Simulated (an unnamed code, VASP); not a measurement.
## One calculation of NiO, two programs

```
Ni O
1.0
     0.00000    2.10048    2.10048
     2.10048    0.00000    2.10048
     2.10048    2.10048    0.00000
Ni O
1 1
Cartesian
  0.0000 0.0000 0.0000
  2.1005 2.1005 2.1005
```

Alike in both runs: task single point; functional LDA; k mesh 8 × 8 × 8; occupations gaussian, width 0.15 eV; collinear spin; Hubbard terms Ni d U = 6.2 eV.

|  | VASP | unnamed code |
| --- | --- | --- |
| version | VASP 6.6.1 | unnamed code |
| potentials or method | VASP PAW LDA potentials, release 64 (Ni_sv_GW, O) | PAW, plane waves, scalar-relativistic |
| plane-wave cutoff (eV) | 700 | 420 |
| valence electrons in the cell | 24 | 24 |

VASP gave:

| Item | Value |
| --- | --- |
| pressure (GPa) | -11.4 |
| net moment per atom (μB) | 1.00 |
| size of the moment on the site where the two differ most (μB) | 1.76 |

Question: Which values does the unnamed code return?

Answer: Pressure (GPa): -8.8; net moment per atom (μB): 1.00; size of the moment on the site where the two differ most (μB): 1.69.

LDA's correlation is that of Perdew and Zunger in VASP and of Perdew and Wang (1992) in the unnamed code. Site moments also hang on the region over which each program counts them. The programs project onto different local orbitals, so the same U acts differently, and such runs can settle in different states.

Time and hardware:

- unnamed code: 1.1 s of wall time on 2 threads of an Intel Xeon 6975P-C (Granite Rapids), started by `dft run input.yaml --threads 2 --pin off --max-ram 5120MiB --backend cpu --events-out ev --progress --plain --runs-dir out`.

Each run was timed once on a shared host, so it is rough. A run may also have computed things that aren't shown. The unnamed code was a development build.
